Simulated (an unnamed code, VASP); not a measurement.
# One calculation of Ni, two programs

```
Ni
1.0
     0.00000    1.72591    1.72591
     1.72591    0.00000    1.72591
     1.72591    1.72591    0.00000
Ni
1
Direct
  0.00000 0.00000 0.00000
```

Alike in both runs: task single point; functional r2SCAN; k mesh 13 × 13 × 13; occupations fermi-dirac, width 0.05 eV; collinear spin.

|  | VASP | unnamed code |
| --- | --- | --- |
| version | VASP 6.6.1 | unnamed code |
| potentials or method | VASP PAW PBE potentials, release 64 (Ni_sv_GW) | unnamed-code PAW |
| plane-wave cutoff (eV) | 760 | 500 |
| valence electrons in the cell | 18 | 18 |

|  | VASP | unnamed code | unnamed code less VASP |
| --- | --- | --- | --- |
| gap on the k mesh at the Fermi level (eV) | none | none | - |
| pressure (GPa) | 4.3 | 4.7 | +0.37 |
| net moment per atom (μB) | 0.69 | 0.68 | -0.010 |
| size of the moment on the site where the two differ most (μB) | 0.76 | 0.75 | -0.012 |

VASP's potentials were made for PBE, not for r2SCAN. Site moments also hang on the region over which each program counts them. A gap of «none» marks a metal or a gap that the smearing closes.

Noted on the unnamed code's run: the magnetic or orbital state may not be the lowest.

Cost of the runs:

- unnamed code: 4.2 s of wall time on 2 threads of an Arm Neoverse V2, started by `dft run input.yaml --threads 2 --pin off --max-ram 5632MiB --backend cpu --events-out ev --progress --plain --runs-dir out`.

Each run was timed once on a shared host, so it is rough. A time includes anything else that the run computed. The unnamed code was a development build.
